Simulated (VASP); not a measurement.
# Na5CoOsO2 (P4/mmm) in VASP: single point with r2SCAN

Aim: the single point of Na5CoOsO2 with r2SCAN.

All numbers are computed with VASP 6.6.1; they aren't measurements. Logs are shortened: lines on timing, memory, paths and dates and some standing lists are left out, and cuts for length are marked.

## 1. The cell of the first run

Symmetry: P4/mmm, No. 123, tetragonal system. The conventional cell has a = 4.472 Å, b = 4.472 Å, c = 7.836 Å, α = 90.00°, β = 90.00°, γ = 90.00°. Na (site symmetry 4/mmm) has 2 O at 2.20 Å and 8 Na at 2.94 Å within 3.0 Å. Na (site symmetry 2mm) has 2 O at 2.25 Å and 6 Na at 2.94 to 3.16 Å and 2 Os at 2.94 Å and 2 Co at 3.00 Å within 3.2 Å. Within 3.9 Å of Os (site symmetry 4/mmm) lie 12 Na at 2.94 to 3.16 Å and 8 O at 3.85 Å. Co (site symmetry 4/mmm) has 2 O at 1.71 Å within 2.3 Å. O (site symmetry 4mm) has 1 Co at 1.71 Å and 5 Na at 2.20 to 2.25 Å within 2.3 Å.

## 2. Single point, r2SCAN

File POSCAR:

```
Na5CoOsO2
1.0
    4.4723070000      0.0000000000      0.0000000000
    0.0000000000      4.4723070000      0.0000000000
    0.0000000000      0.0000000000      7.8358020000
Na Os Co O
5 1 1 2
Direct
    0.0000000000      0.0000000000      0.5000000000
    0.0000000000      0.5000000000      0.2558000000
    0.5000000000      0.0000000000      0.2558000000
    0.0000000000      0.5000000000      0.7442000000
    0.5000000000      0.0000000000      0.7442000000
    0.5000000000      0.5000000000      0.5000000000
    0.0000000000      0.0000000000      0.0000000000
    0.0000000000      0.0000000000      0.2187000000
    0.0000000000      0.0000000000      0.7813000000
```

File INCAR.step1:

```
PREC = Accurate
ENCUT = 520
ISMEAR = 1
SIGMA = 0.0972
LREAL = False
LASPH = True
NELM = 60
NBANDS = 42
GGA = PE
ALGO = Normal
EDIFF = 1E-4
LWAVE = True
LCHARG = False
```

File INCAR.step2:

```
PREC = Accurate
ENCUT = 520
EDIFF = 1E-7
ISMEAR = 1
SIGMA = 0.0972
LREAL = False
LASPH = True
NELM = 60
ALGO = Normal
ISIF = 2
LWAVE = False
LCHARG = False
METAGGA = R2SCAN
LMIXTAU = True
NBANDS = 42
ISTART = 1
```

File KPOINTS:

```
regular mesh
0
Gamma
  6 6 4
```

Potentials or basis: VASP PAW PBE potentials, release 64 (Na_pv, Os, Co, O).

Started as:

```
$ cat potpaw_PBE.64/Na_pv/POTCAR potpaw_PBE.64/Os/POTCAR potpaw_PBE.64/Co/POTCAR potpaw_PBE.64/O/POTCAR > POTCAR
$ cp INCAR.step1 INCAR
$ mpirun -np 1 vasp_std > vasp.out
$ cp INCAR.step2 INCAR
$ mpirun -np 1 vasp_std > vasp.out
```

OUTCAR:

```text
PREC = Accurate
   ENCUT = 520
   EDIFF = 1E-7
   ISMEAR = 1
   LREAL = False
   LASPH = True
   NELM = 60
   ISIF = 2
   METAGGA = R2SCAN
   ISTART = 1

 ion  position               nearest neighbor table
   1  0.000  0.000  0.500-   8 2.20   9 2.20
   2  0.000  0.500  0.256-   8 2.25   8 2.25   6 2.94   6 2.94
   3  0.500  0.000  0.256-   8 2.25   8 2.25   6 2.94   6 2.94
   4  0.000  0.500  0.744-   9 2.25   9 2.25   6 2.94   6 2.94
   5  0.500  0.000  0.744-   9 2.25   9 2.25   6 2.94   6 2.94
   6  0.500  0.500  0.500-   2 2.94   3 2.94   4 2.94   5 2.94   3 2.94   5 2.94   2 2.94   4 2.94

   7  0.000  0.000  0.000-   8 1.71   9 1.71
   8  0.000  0.000  0.219-   7 1.71   1 2.20   3 2.25   2 2.25   2 2.25   3 2.25
   9  0.000  0.000  0.781-   7 1.71   1 2.20   5 2.25   4 2.25   4 2.25   5 2.25

  LATTYP: Found a simple tetragonal cell.
 ALAT       =     4.4723070000
 C/A-ratio  =     1.7520715818

  Lattice vectors:

 A1 = (   4.4723070000,   0.0000000000,   0.0000000000)
 A2 = (   0.0000000000,   4.4723070000,   0.0000000000)
 A3 = (   0.0000000000,   0.0000000000,   7.8358020000)

Analysis of symmetry for initial positions (statically):
=====================================================================
 Subroutine PRICEL returns:
 Original cell was already a primitive cell.

 Routine SETGRP: Setting up the symmetry group for a
 simple tetragonal supercell.

 Subroutine GETGRP returns: Found 16 space group operations
 (whereof 16 operations were pure point group operations)
 out of a pool of 16 trial point group operations.

The static configuration has the point symmetry D_4h.

Analysis of symmetry for dynamics (positions and initial velocities):
=====================================================================
 Subroutine PRICEL returns:
 Original cell was already a primitive cell.

 Routine SETGRP: Setting up the symmetry group for a
 simple tetragonal supercell.

 Subroutine GETGRP returns: Found 16 space group operations
 (whereof 16 operations were pure point group operations)
 out of a pool of 16 trial point group operations.

The dynamic configuration has the point symmetry D_4h.

 Subroutine INISYM returns: Found 16 space group operations
 (whereof 16 operations are pure point group operations),
 and found     1 'primitive' translations

----------------------------------------------------------------------------------------

                                     Primitive cell

  volume of cell :     156.7280

  direct lattice vectors                    reciprocal lattice vectors
     4.472307000  0.000000000  0.000000000     0.223598246  0.000000000  0.000000000
     0.000000000  4.472307000  0.000000000     0.000000000  0.223598246  0.000000000
     0.000000000  0.000000000  7.835802000     0.000000000  0.000000000  0.127619355

  length of vectors
     4.472307000  4.472307000  7.835802000     0.223598246  0.223598246  0.127619355

  position of ions in fractional coordinates (direct lattice)
     0.000000000  0.000000000  0.500000000
     0.000000000  0.500000000  0.255800000
     0.500000000  0.000000000  0.255800000
     0.000000000  0.500000000  0.744200000
     0.500000000  0.000000000  0.744200000
     0.500000000  0.500000000  0.500000000
     0.000000000  0.000000000  0.000000000
     0.000000000  0.000000000  0.218700000
     0.000000000  0.000000000  0.781300000

  ion indices of the primitive-cell ions
   primitive index   ion index
                 1           1
                 2           2
                 3           3
                 4           4
                 5           5
                 6           6
                 7           7
                 8           8
                 9           9

----------------------------------------------------------------------------------------

 KPOINTS: regular mesh

Automatic generation of k-mesh.
 Grid dimensions read from file:
 generate k-points for:    6    6    4

 Generating k-lattice:

  Cartesian coordinates                     Fractional coordinates (reciprocal lattice)
     0.037266374  0.000000000  0.000000000     0.166666667  0.000000000  0.000000000
     0.000000000  0.037266374  0.000000000     0.000000000  0.166666667  0.000000000
     0.000000000  0.000000000  0.031904839     0.000000000  0.000000000  0.250000000

  Length of vectors
     0.037266374  0.037266374  0.031904839

  Shift w.r.t. Gamma in fractional coordinates (k-lattice)
     0.000000000  0.000000000  0.000000000

 Subroutine IBZKPT returns following result:
 ===========================================

 Found     30 irreducible k-points:

 Following reciprocal coordinates:
            Coordinates               Weight
  0.000000  0.000000  0.000000      1.000000
  0.166667  0.000000  0.000000      4.000000
  0.333333  0.000000  0.000000      4.000000
  0.500000  0.000000  0.000000      2.000000
  0.166667  0.166667  0.000000      4.000000
  0.333333  0.166667  0.000000      8.000000
[... 16 lines left out ...]
  0.333333  0.000000  0.500000      4.000000
  0.500000  0.000000  0.500000      2.000000
 [... further k-points ...]
   k-points           NKPTS =     30   k-points in BZ     NKDIM =     30   number of bands    NBANDS=     42
   number of dos      NEDOS =    301   number of ions     NIONS =      9
   total plane-waves  NPLWV =  77760
   dimension x,y,z NGX =    36 NGY =   36 NGZ =   60
   dimension x,y,z NGXF=    72 NGYF=   72 NGZF=  120
   ions per type =               5   1   1   2
   NGX,Y,Z   is equivalent  to a cutoff of  13.38, 13.38, 12.73 a.u.
   NGXF,Y,Z  is equivalent  to a cutoff of  26.76, 26.76, 25.46 a.u.
 SYSTEM =  unknown system
   PREC   = accura    normal or accurate (medium, high low for compatibility)
   ISTART =      1    job   : 0-new  1-cont  2-samecut
   ICHARG =      0    charge: 1-file 2-atom 10-const
   ISPIN  =      1    spin polarized calculation?
   LNONCOLLINEAR =      F non collinear calculations
   LSORBIT =      F    spin-orbit coupling
   LASPH  =      T    aspherical Exc in radial PAW
   ENCUT  =  520.0 eV  38.22 Ry    6.18 a.u.   8.32  8.32 14.57*2*pi/ulx,y,z
   NELM   =     60;   NELMIN=  2; NELMDL=  0     # of ELM steps
   EDIFF  = 0.1E-06   stopping-criterion for ELM
   LREAL  =      F    real-space projection
   EDIFFG = 0.1E-05   stopping-criterion for IOM
   NSW    =      0    number of steps for IOM
   IBRION =     -1    ionic relax: 0-MD 1-quasi-New 2-CG
   NFREE  =      0    steps in history (QN), initial steepest desc. (CG)
   ISIF   =      2    stress and relaxation
   ISYM   =      2    0-nonsym 1-usesym 2-fastsym
   POTIM  = 0.5000    time-step for ionic-motion
   TEBEG  =    0.0;   TEEND  =   0.0 temperature during run
   PSTRESS=    0.0 pullay stress
   NELECT =      64.0000    total number of electrons
   NUPDOWN=      -1.0000    fix difference up-down
   EMIN   =  10.00;   EMAX   =-10.00  energy-range for DOS
   EFERMI =   0.00;   METHOD = LEGACY
   ISMEAR =     1;   SIGMA  =   0.10  broadening in eV -4-tet -1-fermi 0-gaus
   EFERMI_NEDOS =   21; number of points for ismear=-14 and -15
   IALGO  =     38    algorithm
   IMIX   =      4    mixing-type and parameters
     AMIX     =   0.40;   BMIX     =  1.00
     AMIX_MAG =   1.60;   BMIX_MAG =  1.00
  volume/ion in A,a.u.               =      17.41       117.52
  Fermi-wavevector in a.u.,A,eV,Ry     =   1.214561  2.295187 20.070743  1.475158
  Thomas-Fermi vector in A             =   2.349977
   LORBIT       =      0    0 simple, 1 ext, 2 COOP (PROOUT), +10 PAW based schemes
   METAGGA = R2SCAN    functional components
   LHFCALC =     F    Hartree Fock is set to
   AEXX    =    0.0000 exact exchange contribution
   IVDW    =     0    specifies the selected vdW correction
   LEPSILON=     F    determine dielectric tensor
   LRPA    =     F    only Hartree local field effects (RPA)
 non-spin polarized calculation
 Methfessel and Paxton  Order N= 1 SIGMA  =   0.10
  energy-cutoff  :      520.00
  volume of cell :      156.73
 maximum number of plane-waves:      4262
 NGX is ok and might be reduce to    36
   NGX = 17   NGY = 17   NGZ = 29

 number of electron      63.9999963 magnetization

 Free energy of the ion-electron system (eV)
  ---------------------------------------------------
  ext. energy  EPLUGINS =         0.00000000
  ---------------------------------------------------
  free energy    TOTEN  =       -96.08159504 eV

  energy without entropy =      -96.08561309  energy(sigma->0) =      -96.08293439

 E-fermi :   2.0959     XC(G=0):  -9.5258

 val. band max:        2.0949161277   @ k =   0.1667   0.0000   0.5000
 cond. band min:       2.0960663699   @ k =   0.5000   0.1667   0.5000
 fundamental gap:      0.0011502422
 Fermi energy:         2.0959166277

 k-point     1 :       0.0000    0.0000    0.0000
  band No.  band energies     occupation
      1     -22.2933      2.00000
      2     -22.2933      2.00000
      3     -22.2803      2.00000
      4     -22.2803      2.00000
      5     -22.2716      2.00000
      6     -22.2698      2.00000
[... 34 lines left out ...]
     41       9.4776      0.00000
     42       9.9087      0.00000

 k-point     2 :       0.1667    0.0000    0.0000
  band No.  band energies     occupation
      1     -22.2970      2.00000
      2     -22.2883      2.00000
      3     -22.2870      2.00000
      4     -22.2752      2.00000
      5     -22.2685      2.00000
      6     -22.2648      2.00000
[... 34 lines left out ...]
     41       9.9136      0.00000
     42      10.1115      0.00000

 k-point     3 :       0.3333    0.0000    0.0000
  band No.  band energies     occupation
      1     -22.3120      2.00000
      2     -22.2964      2.00000
      3     -22.2704      2.00000
      4     -22.2654      2.00000
      5     -22.2628      2.00000
      6     -22.2569      2.00000
[... 897 lines left out ...]
      4     -22.2632      2.00000
      5     -22.2625      2.00000
      6     -22.2605      2.00000
[... 34 lines left out ...]
     41       8.9679      0.00000
     42      10.6021      0.00000

 k-point    24 :       0.5000    0.0000    0.5000
  band No.  band energies     occupation
      1     -22.3357      2.00000
      2     -22.2816      2.00000
      3     -22.2635      2.00000
      4     -22.2575      2.00000
      5     -22.2572      2.00000
      6     -22.2550      2.00000
[... 34 lines left out ...]
     41       9.5778      0.00000
     42       9.7395      0.00000

 [... further k-points ...]

------------------------ aborting loop because EDIFF is reached ----------------------------------------

  FORCE on cell =-STRESS in cart. coord.  units (eV):
  Direction    XX          YY          ZZ          XY          YZ          ZX
  --------------------------------------------------------------------------------------
  -------------------------------------------------------------------------------------
  Total        3.9895884      3.9895884      4.0700404      0.0000000     -0.0000000      0.0000000
  in kB       40.7842055     40.7842055     41.6066391      0.0000000     -0.0000000      0.0000000
  external PRESSURE =      41.0583500 kB  Pullay stress =       0.0000000 kB

 VOLUME and BASIS-vectors are now :
 -----------------------------------------------------------------------------
  energy-cutoff  :      520.00
  volume of cell :      156.73
      direct lattice vectors                 reciprocal lattice vectors
     4.472307000  0.000000000  0.000000000     0.223598246  0.000000000  0.000000000
     0.000000000  4.472307000  0.000000000     0.000000000  0.223598246  0.000000000
     0.000000000  0.000000000  7.835802000     0.000000000  0.000000000  0.127619355

 POSITION                                       TOTAL-FORCE (eV/Angst)
 -----------------------------------------------------------------------------------
      0.00000      0.00000      3.91790         0.000000      0.000000      0.000000
      0.00000      2.23615      2.00440         0.000000      0.000000     -0.454639
      2.23615      0.00000      2.00440         0.000000     -0.000000     -0.454639
      0.00000      2.23615      5.83140        -0.000000      0.000000      0.454639
      2.23615      0.00000      5.83140         0.000000      0.000000      0.454639
      2.23615      2.23615      3.91790         0.000000      0.000000      0.000000
      0.00000      0.00000      0.00000         0.000000      0.000000      0.000000
      0.00000      0.00000      1.71369         0.000000     -0.000000     -0.782038
      0.00000      0.00000      6.12211        -0.000000     -0.000000      0.782038
 -----------------------------------------------------------------------------------
    total drift:                                0.000000     -0.000000     -0.000000

  FREE ENERGIE OF THE ION-ELECTRON SYSTEM (eV)
  ---------------------------------------------------
  free  energy   TOTEN  =       -96.0815950447 eV

  energy  without entropy=      -96.0856130863  energy(sigma->0) =      -96.08293439
```

It took 8.5 min on 1 thread of Intel Xeon 6975P-C (Granite Rapids), shared host; peak memory 0.42 GiB.

What came out:

* Free energy: -96.0816 eV
* Pressure: 4.1 GPa
* Largest force: 0.782 eV/Å
* Band gap on the k mesh: zero (bands 32 and 33 overlap by 0.29 eV)

Forces in eV/Å, atoms in the order of the input:
```
Na   0.000  0.000  0.000
Na   0.000  0.000 -0.455
Na   0.000  0.000 -0.455
Na   0.000  0.000  0.455
Na   0.000  0.000  0.455
Os   0.000  0.000  0.000
Co   0.000  0.000  0.000
O    0.000  0.000 -0.782
O    0.000  0.000  0.782
```

Levels at points of the mesh, in eV from the Fermi level:
```
           k point  band 29  band 30  band 31  band 32  band 33  band 34  band 35  band 36
(0.00, 0.00, 0.00)    -0.37    -0.26    -0.26    -0.09     0.24     0.24     1.27     3.14
(0.50, 0.00, 0.00)    -0.33    -0.27    -0.15    -0.05     0.00     0.33     0.53     1.84
(0.50, 0.50, 0.00)    -0.52    -0.52     0.20     0.20     0.22     0.44     1.54     1.54
(0.00, 0.00, 0.50)    -0.49    -0.09    -0.03    -0.03    -0.03    -0.03     1.14     4.59
(0.50, 0.00, 0.50)    -0.43    -0.35    -0.05     0.08     0.18     0.35     0.75     1.20
(0.50, 0.50, 0.50)    -0.23    -0.23    -0.22    -0.22     0.23     0.44     1.69     1.69
```

Caveat: the cell stands under pressure; the PAW data sets were made with another functional, which shifts forces and pressure a little; spin-orbit coupling is left out, which moves the levels of the heavy elements; the run has no spin polarisation.
